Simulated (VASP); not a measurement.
# Cs (P6_3/mmc) in VASP: a series of runs

The runs below take Cs through single point, relaxation of cell and atoms, with PBE.

Program: VASP 6.6.1. These are calculated values, not measurements. Logs are shortened: lines on timing, memory, paths and dates and some standing lists are left out, and cuts for length are marked.

### Step 1. The cell of the first run

It takes space group P6_3/mmc (No. 194, hexagonal). The conventional cell has a = 5.476 Å, b = 5.476 Å, c = 18.015 Å, α = 90.00°, β = 90.00°, γ = 120.00°.

This isn't the form of Cs at room conditions, which is bcc.

### Step 2. Single point, PBE

Contents of INCAR:

```
SYSTEM = Cs
ALGO = Normal
EDIFF = 1E-6
ENCUT = 500
GGA = PE
GGA_COMPAT = .FALSE.
ISIF = 2
ISMEAR = 0
LASPH = .TRUE.
LCHARG = .TRUE.
LELF = .TRUE.
LREAL = .FALSE.
LVHAR = .TRUE.
LWAVE = .FALSE.
NBANDS = 26
NELM = 120
PREC = Accurate
SIGMA = 0.1
```

Contents of KPOINTS:

```
k-points
0
G
  9 9 3
  0 0 0
```

Contents of POSCAR:

```
Cs
1.0
    5.4761060481      0.0000000000      0.0000000000
   -2.7380530240      4.7424469515      0.0000000000
    0.0000000000      0.0000000000     18.0150462313
Cs
4
Direct
    0.0000000000      0.0000000000      0.0000000000
    0.3333333333      0.6666666667      0.2500000000
    0.0000000000      0.0000000000      0.5000000000
    0.6666666667      0.3333333333      0.7500000000
```

Potentials or basis: VASP PAW PBE potentials, release 64 (Cs_sv).

Launch:

```bash
> cat potpaw_PBE.64/Cs_sv/POTCAR > POTCAR
> mpirun -np 1 vasp_std > vasp.out
```

OUTCAR:

```text
SYSTEM = Cs
   EDIFF = 1E-6
   ENCUT = 500
   GGA = PE
   ISIF = 2
   ISMEAR = 0
   LASPH = .TRUE.
   LREAL = .FALSE.
   NELM = 120
   PREC = Accurate

 ion  position               nearest neighbor table
   1  0.000  0.000  0.000-
   2  0.333  0.667  0.250-
   3  0.000  0.000  0.500-
   4  0.667  0.333  0.750-

  LATTYP: Found a hexagonal cell.
 ALAT       =     5.4761060481
 C/A-ratio  =     3.2897548136

  Lattice vectors:

 A1 = (   5.4761060481,   0.0000000000,   0.0000000000)
 A2 = (  -2.7380530240,   4.7424469515,   0.0000000000)
 A3 = (   0.0000000000,   0.0000000000,  18.0150462313)

Analysis of symmetry for initial positions (statically):
=====================================================================
 Subroutine PRICEL returns:
 Original cell was already a primitive cell.

 Routine SETGRP: Setting up the symmetry group for a
 hexagonal supercell.

 Subroutine GETGRP returns: Found 24 space group operations
 (whereof 12 operations were pure point group operations)
 out of a pool of 24 trial point group operations.

The static configuration has the point symmetry D_3d.
 The point group associated with its full space group is D_6h.

Analysis of symmetry for dynamics (positions and initial velocities):
=====================================================================
 Subroutine PRICEL returns:
 Original cell was already a primitive cell.

 Routine SETGRP: Setting up the symmetry group for a
 hexagonal supercell.

 Subroutine GETGRP returns: Found 24 space group operations
 (whereof 12 operations were pure point group operations)
 out of a pool of 24 trial point group operations.

The dynamic configuration has the point symmetry D_3d.
 The point group associated with its full space group is D_6h.

 Subroutine INISYM returns: Found 24 space group operations
 (whereof 12 operations are pure point group operations),
 and found     1 'primitive' translations

----------------------------------------------------------------------------------------

                                     Primitive cell

  volume of cell :     467.8533

  direct lattice vectors                    reciprocal lattice vectors
     5.476106048  0.000000000  0.000000000     0.182611511  0.105430805  0.000000000
    -2.738053024  4.742446951  0.000000000     0.000000000  0.210861610  0.000000000
     0.000000000  0.000000000 18.015046231     0.000000000  0.000000000  0.055509155

  length of vectors
     5.476106048  5.476106048 18.015046231     0.210861610  0.210861610  0.055509155

  position of ions in fractional coordinates (direct lattice)
     0.000000000  0.000000000  0.000000000
     0.333333333  0.666666667  0.250000000
     0.000000000  0.000000000  0.500000000
     0.666666667  0.333333333  0.750000000

  ion indices of the primitive-cell ions
   primitive index   ion index
                 1           1
                 2           2
                 3           3
                 4           4

----------------------------------------------------------------------------------------

 KPOINTS: k-points

Automatic generation of k-mesh.
 Grid dimensions read from file:
 generate k-points for:    9    9    3

 Generating k-lattice:

  Cartesian coordinates                     Fractional coordinates (reciprocal lattice)
     0.020290168  0.011714534  0.000000000     0.111111111  0.000000000  0.000000000
     0.000000000  0.023429068  0.000000000     0.000000000  0.111111111  0.000000000
     0.000000000  0.000000000  0.018503052     0.000000000  0.000000000  0.333333333

  Length of vectors
     0.023429068  0.023429068  0.018503052

  Shift w.r.t. Gamma in fractional coordinates (k-lattice)
     0.000000000  0.000000000  0.000000000

 Subroutine IBZKPT returns following result:
 ===========================================

 Found     24 irreducible k-points:

 Following reciprocal coordinates:
            Coordinates               Weight
  0.000000  0.000000  0.000000      1.000000
  0.111111  0.000000  0.000000      6.000000
  0.222222  0.000000  0.000000      6.000000
  0.333333  0.000000  0.000000      6.000000
  0.444444  0.000000  0.000000      6.000000
  0.111111  0.111111  0.000000      6.000000
[... 16 lines left out ...]
  0.333333  0.222222  0.333333     24.000000
  0.333333  0.333333  0.333333      4.000000
   k-points           NKPTS =     24   k-points in BZ     NKDIM =     24   number of bands    NBANDS=     26
   number of dos      NEDOS =    301   number of ions     NIONS =      4
   total plane-waves  NPLWV = 224000
   dimension x,y,z NGX =    40 NGY =   40 NGZ =  140
   dimension x,y,z NGXF=    80 NGYF=   80 NGZF=  280
   ions per type =               4
   NGX,Y,Z   is equivalent  to a cutoff of  12.14, 12.14, 12.92 a.u.
   NGXF,Y,Z  is equivalent  to a cutoff of  24.29, 24.29, 25.84 a.u.
 SYSTEM =  Cs
   PREC   = accura    normal or accurate (medium, high low for compatibility)
   ISTART =      0    job   : 0-new  1-cont  2-samecut
   ICHARG =      2    charge: 1-file 2-atom 10-const
   ISPIN  =      1    spin polarized calculation?
   LNONCOLLINEAR =      F non collinear calculations
   LSORBIT =      F    spin-orbit coupling
   LASPH  =      T    aspherical Exc in radial PAW
   ENCUT  =  500.0 eV  36.75 Ry    6.06 a.u.   9.98  9.98 32.85*2*pi/ulx,y,z
   NELM   =    120;   NELMIN=  2; NELMDL= -5     # of ELM steps
   EDIFF  = 0.1E-05   stopping-criterion for ELM
   LREAL  =      F    real-space projection
   EDIFFG = 0.1E-04   stopping-criterion for IOM
   NSW    =      0    number of steps for IOM
   IBRION =     -1    ionic relax: 0-MD 1-quasi-New 2-CG
   NFREE  =      0    steps in history (QN), initial steepest desc. (CG)
   ISIF   =      2    stress and relaxation
   ISYM   =      2    0-nonsym 1-usesym 2-fastsym
   POTIM  = 0.5000    time-step for ionic-motion
   TEBEG  =    0.0;   TEEND  =   0.0 temperature during run
   PSTRESS=    0.0 pullay stress
   NELECT =      36.0000    total number of electrons
   NUPDOWN=      -1.0000    fix difference up-down
   EMIN   =  10.00;   EMAX   =-10.00  energy-range for DOS
   EFERMI =   0.00;   METHOD = LEGACY
   ISMEAR =     0;   SIGMA  =   0.10  broadening in eV -4-tet -1-fermi 0-gaus
   EFERMI_NEDOS =   21; number of points for ismear=-14 and -15
   IALGO  =     38    algorithm
   IMIX   =      4    mixing-type and parameters
     AMIX     =   0.40;   BMIX     =  1.00
     AMIX_MAG =   1.60;   BMIX_MAG =  1.00
  volume/ion in A,a.u.               =     116.96       789.31
  Fermi-wavevector in a.u.,A,eV,Ry     =   0.696315  1.315845  6.596847  0.484855
  Thomas-Fermi vector in A             =   1.779331
   LORBIT       =      0    0 simple, 1 ext, 2 COOP (PROOUT), +10 PAW based schemes
   GGA     = PE    functional components
   LHFCALC =     F    Hartree Fock is set to
   AEXX    =    0.0000 exact exchange contribution
   IVDW    =     0    specifies the selected vdW correction
   LEPSILON=     F    determine dielectric tensor
   LRPA    =     F    only Hartree local field effects (RPA)
 non-spin polarized calculation
 Gauss-broadening in eV      SIGMA  =   0.10
  energy-cutoff  :      500.00
  volume of cell :      467.85
 maximum number of plane-waves:     11911
 NGX is ok and might be reduce to    40

 number of electron      36.0000000 magnetization

 Free energy of the ion-electron system (eV)
  ---------------------------------------------------
  ext. energy  EPLUGINS =         0.00000000
  ---------------------------------------------------
  free energy    TOTEN  =        -3.41879613 eV

  energy without entropy =       -3.39169647  energy(sigma->0) =       -3.40524630

 E-fermi :   0.4276     XC(G=0):  -5.3639

 val. band max:        0.4218053655   @ k =   0.3333   0.1111   0.0000
 cond. band min:       0.4523769092   @ k =   0.1111   0.1111   0.3333
 fundamental gap:      0.0305715437
 Fermi energy:         0.4276338079

 k-point     1 :       0.0000    0.0000    0.0000
  band No.  band energies     occupation
      1     -23.4503      2.00000
      2     -23.4478      2.00000
      3     -23.4473      2.00000
      4     -23.4449      2.00000
      5     -10.3238      2.00000
      6     -10.2626      2.00000
[... 18 lines left out ...]
     25       2.7904      0.00000
     26       2.8055      0.00000

 k-point     2 :       0.1111    0.0000    0.0000
  band No.  band energies     occupation
      1     -23.4497      2.00000
      2     -23.4474      2.00000
      3     -23.4468      2.00000
      4     -23.4445      2.00000
      5     -10.3189      2.00000
      6     -10.2640      2.00000
[... 18 lines left out ...]
     25       2.5755      0.00000
     26       2.5997      0.00000

 k-point     3 :       0.2222    0.0000    0.0000
  band No.  band energies     occupation
      1     -23.4481      2.00000
      2     -23.4463      2.00000
      3     -23.4457      2.00000
      4     -23.4438      2.00000
      5     -10.3056      2.00000
      6     -10.2748      2.00000
[... 18 lines left out ...]
     25       2.1530      0.00000
     26       2.1791      0.00000

 k-point     4 :       0.3333    0.0000    0.0000
  band No.  band energies     occupation
      1     -23.4463      2.00000
      2     -23.4450      2.00000
      3     -23.4444      2.00000
      4     -23.4431      2.00000
      5     -10.3017      2.00000
      6     -10.3012      2.00000
[... 18 lines left out ...]
     25       1.9238      0.00000
     26       1.9923      0.00000
[... 496 lines left out ...]
      1     -23.4452      2.00000
      2     -23.4448      2.00000
      3     -23.4435      2.00000
      4     -23.4430      2.00000
      5     -10.2998      2.00000
      6     -10.2951      2.00000
[... 18 lines left out ...]
     25       1.8483      0.00000
     26       1.9951      0.00000

 k-point    23 :       0.3333    0.2222    0.3333
  band No.  band energies     occupation
      1     -23.4441      2.00000
      2     -23.4439      2.00000
      3     -23.4430      2.00000
      4     -23.4429      2.00000
      5     -10.3055      2.00000
      6     -10.3037      2.00000
[... 18 lines left out ...]
     25       1.7078      0.00000
     26       1.8487      0.00000

 k-point    24 :       0.3333    0.3333    0.3333
  band No.  band energies     occupation
      1     -23.4435      2.00000
      2     -23.4435      2.00000
      3     -23.4430      2.00000
      4     -23.4430      2.00000
      5     -10.2948      2.00000
      6     -10.2948      2.00000
[... 18 lines left out ...]
     25       1.6670      0.00000
     26       1.7559      0.00000

------------------------ aborting loop because EDIFF is reached ----------------------------------------

  FORCE on cell =-STRESS in cart. coord.  units (eV):
  Direction    XX          YY          ZZ          XY          YZ          ZX
  --------------------------------------------------------------------------------------
  -------------------------------------------------------------------------------------
  Total       -0.0252064     -0.0252064      0.0137094     -0.0000000     -0.0000000      0.0000000
  in kB       -0.0863201     -0.0863201      0.0469481     -0.0000000     -0.0000000      0.0000000
  external PRESSURE =      -0.0418974 kB  Pullay stress =       0.0000000 kB

 VOLUME and BASIS-vectors are now :
 -----------------------------------------------------------------------------
  energy-cutoff  :      500.00
  volume of cell :      467.85
      direct lattice vectors                 reciprocal lattice vectors
     5.476106048  0.000000000  0.000000000     0.182611511  0.105430805  0.000000000
    -2.738053024  4.742446951  0.000000000     0.000000000  0.210861610  0.000000000
     0.000000000  0.000000000 18.015046231     0.000000000  0.000000000  0.055509155

 POSITION                                       TOTAL-FORCE (eV/Angst)
 -----------------------------------------------------------------------------------
      0.00000      0.00000      0.00000         0.000000     -0.000000     -0.000000
     -0.00000      3.16163      4.50376         0.000000     -0.000000      0.000000
      0.00000      0.00000      9.00752         0.000000     -0.000000     -0.000000
      2.73805      1.58082     13.51128        -0.000000      0.000000     -0.000000
 -----------------------------------------------------------------------------------
    total drift:                                0.000000      0.000000     -0.000000

  FREE ENERGIE OF THE ION-ELECTRON SYSTEM (eV)
  ---------------------------------------------------
  free  energy   TOTEN  =        -3.4187961287 eV

  energy  without entropy=       -3.3916964745  energy(sigma->0) =       -3.40524630
```

It took 6.1 min on 1 thread of Oxide Virtual Turin-like, shared host; peak memory 0.56 GiB.

What came out:

* Free energy: -3.4188 eV
* Pressure: 0.0 GPa
* Band gap on the k mesh: zero (bands 18 and 19 overlap by 1.72 eV)

Levels at points of the mesh, in eV from the Fermi level:
| k point | band 15 | band 16 | band 17 | band 18 | band 19 | band 20 | band 21 | band 22 | band 23 | band 24 |
| --- | --- | --- | --- | --- | --- | --- | --- | --- | --- | --- |
| (0.00, 0.00, 0.00) | -10.62 | -10.62 | -1.68 | -1.08 | -1.08 | -0.05 | 0.71 | 1.59 | 1.60 | 2.31 |

Caveat: spin-orbit coupling is left out, which moves the levels of the heavy elements.

### Step 3. Relaxation of cell and atoms, PBE

Contents of INCAR:

```
PREC     = Accurate       # precision mode
ENCUT    = 500            # plane-wave cutoff, eV
EDIFF    = 1E-7           # SCF threshold, eV
ISMEAR   = 0              # smearing method
SIGMA    = 0.1            # smearing width, eV
LREAL    = False          # projectors in reciprocal space
LASPH    = True           # aspherical terms in the spheres
NELM     = 120            # most SCF steps
ALGO     = Normal         # electronic algorithm
ISIF     = 3              # what is computed and relaxed
LWAVE    = False          # write WAVECAR
LCHARG   = False          # write CHGCAR
GGA      = PE             # functional
IBRION   = 2              # ionic algorithm
NSW      = 100            # ionic steps
EDIFFG   = -0.005         # ionic threshold
GGA_COMPAT= False        
NELMIN   = 4
```

Contents of KPOINTS:

```
Automatic mesh
0
Gamma
  9 9 6
```

Contents of POSCAR:

```
Cs
1.0
    5.4050830000      0.0000000000      0.0000000000
   -2.7025410000      4.6809390000      0.0000000000
    0.0000000000      0.0000000000      8.8264630000
Cs
2
Direct
    0.0000000000      0.0000000000      0.0000000000
    0.3333333300      0.6666666700      0.5000000000
```

Potentials or basis: VASP PAW PBE potentials, release 64 (Cs_sv).

Launch:

```bash
> cat potpaw_PBE.64/Cs_sv/POTCAR > POTCAR
> mpirun -np 1 vasp_std > vasp.out
```

Run time: 11 min. Hardware: 1 thread of Oxide Virtual Turin-like, shared host; peak memory 0.35 GiB.

The run converged. Its results:

| Property | Result |
| --- | --- |
| Free energy | -1.7092 eV |
| Relaxed volume | 116.79 Å³/atom |
| Relaxed cell | a = 5.470 Å, b = 5.470 Å, c = 9.015 Å, α = 90.00°, β = 90.00°, γ = 120.00° |
| Space group after relaxing (to 0.1 Å) | P6_3/mmc (No. 194) |
| Energy gained by relaxing | 1.6 meV/atom |
| Ionic steps | 7 |
| Pressure after relaxing | 0.0 GPa |
| Band gap on the k mesh | zero (bands 9 and 10 overlap by 1.86 eV) |

The path:
```
step  energy change (eV)  largest force (eV/Å)  pressure (GPa)  volume (Å³)
   1              0.0000                0.0000            0.09       223.32
   2             -0.0012                0.0000            0.07       225.46
   3             -0.0030                0.0000            0.02       231.98
   4             -0.0031                0.0000            0.00       233.90
   5             -0.0031                0.0000            0.00       233.68
   6             -0.0031                0.0000            0.00       233.66
   7             -0.0031                0.0000            0.00       233.58
```

Final structure:
```
Cs
1.0
     5.46981    0.00000    0.00000
    -2.73490    4.73699    0.00000
     0.00000    0.00000    9.01497
Cs
2
Cartesian
  0.0000 0.0000 0.0000
  0.0000 3.1580 4.5075
```

Levels at points of the mesh, in eV from the Fermi level:
| k point | band 5 | band 6 | band 7 | band 8 | band 9 | band 10 | band 11 | band 12 | band 13 |
| --- | --- | --- | --- | --- | --- | --- | --- | --- | --- |
| (0.00, 0.00, 0.00) | -10.64 | -10.62 | -10.62 | -10.62 | -1.68 | -0.06 | 0.71 | 2.36 | 2.37 |
| (0.00, 0.00, 0.50) | -10.63 | -10.63 | -10.63 | -10.63 | -1.08 | -1.08 | 1.59 | 1.59 | 2.39 |

Caveat: spin-orbit coupling is left out, which moves the levels of the heavy elements.

### Step 4. Relaxation of cell and atoms, PBE

Contents of INCAR:

```
SYSTEM = Cs
  PREC = Accurate
  ENCUT = 500
  EDIFF = 1E-7
  ISMEAR = 0
  SIGMA = 0.1
  LREAL = .False.
  LASPH = .True.
  NELM = 120
  ALGO = Normal
  ISIF = 3
  LWAVE = .False.
  LCHARG = .False.
  GGA = PE
  IBRION = 2
  NSW = 65
  EDIFFG = -0.01
  GGA_COMPAT = .False.
  NELMIN = 4
```

Contents of KPOINTS:

```
regular mesh
0
Gamma
  9 9 3
  0 0 0
```

Contents of POSCAR:

```
Cs
1.0
    5.4761060481      0.0000000000      0.0000000000
   -2.7380530240      4.7424469515      0.0000000000
    0.0000000000      0.0000000000     18.0150462313
Cs
4
Direct
    0.0000000000      0.0000000000      0.0000000000
    0.3333333333      0.6666666667      0.2500000000
    0.0000000000      0.0000000000      0.5000000000
    0.6666666667      0.3333333333      0.7500000000
```

Launch:

```bash
> cat potpaw_PBE.64/Cs_sv/POTCAR > POTCAR
> mpirun -np 1 vasp_std > vasp.out
```

Wall time 6 min (1 thread of Oxide Virtual Turin-like, shared host); peak memory 0.53 GiB.

Results (log left out):

```
Free energy             : -3.4188 eV
Pressure after relaxing : 0.0 GPa
Band gap on the k mesh  : zero (bands 18 and 19 overlap by 1.72 eV)
```

Final structure:
```yaml
crystal:
  lattice:
    - [5.47611, 0.00000, 0.00000]
    - [-2.73805, 4.74245, 0.00000]
    - [0.00000, 0.00000, 18.01505]
  atoms:
    - { symbol: Cs, position: [0.00000, 0.00000, 0.00000] }
    - { symbol: Cs, position: [0.33333, 0.66667, 0.25000] }
    - { symbol: Cs, position: [0.00000, 0.00000, 0.50000] }
    - { symbol: Cs, position: [0.66667, 0.33333, 0.75000] }
```

Levels at points of the mesh, in eV from the Fermi level:
| k point | band 16 | band 17 | band 18 | band 19 | band 20 | band 21 | band 22 |
| --- | --- | --- | --- | --- | --- | --- | --- |
| (0.00, 0.00, 0.00) | -10.62 | -1.68 | -1.08 | -1.08 | -0.05 | 0.71 | 1.59 |

Caveat: spin-orbit coupling is left out, which moves the levels of the heavy elements.

### Step 5. The runs side by side

| task | cell | k mesh | gap on the mesh (eV) | pressure (GPa) | relaxed volume (Å³/atom) |
| --- | --- | --- | --- | --- | --- |
| single point | a = 5.476, b = 5.476, c = 18.015 Å, angles 90.0, 90.0, 120.0°, 4 atoms, atomic positions A | 9 × 9 × 3 | none | 0.0 | - |
| relaxation of cell and atoms | relaxed from a = 5.405, b = 5.405, c = 8.826 Å, angles 90.0, 90.0, 120.0°, 2 atoms, atomic positions B | 9 × 9 × 6 | none | 0.0 | 116.79 |
| relaxation of cell and atoms | relaxed from a = 5.476, b = 5.476, c = 18.015 Å, angles 90.0, 90.0, 120.0°, 4 atoms, atomic positions A | 9 × 9 × 3 | none | 0.0 | 116.96 |

Alike in all rows: level PBE; potentials or basis VASP PAW PBE potentials, release 64 (Cs_sv); no spin polarisation; cutoff (eV) 500; smearing gaussian 0.1 eV.

Caveats: spin-orbit coupling is left out, which moves the levels of the heavy elements.

Total energies depend on the potentials used, so only differences within one code and one set of settings carry meaning.

The gap in the log of VASP goes by the Fermi energy; the results here count the filled bands.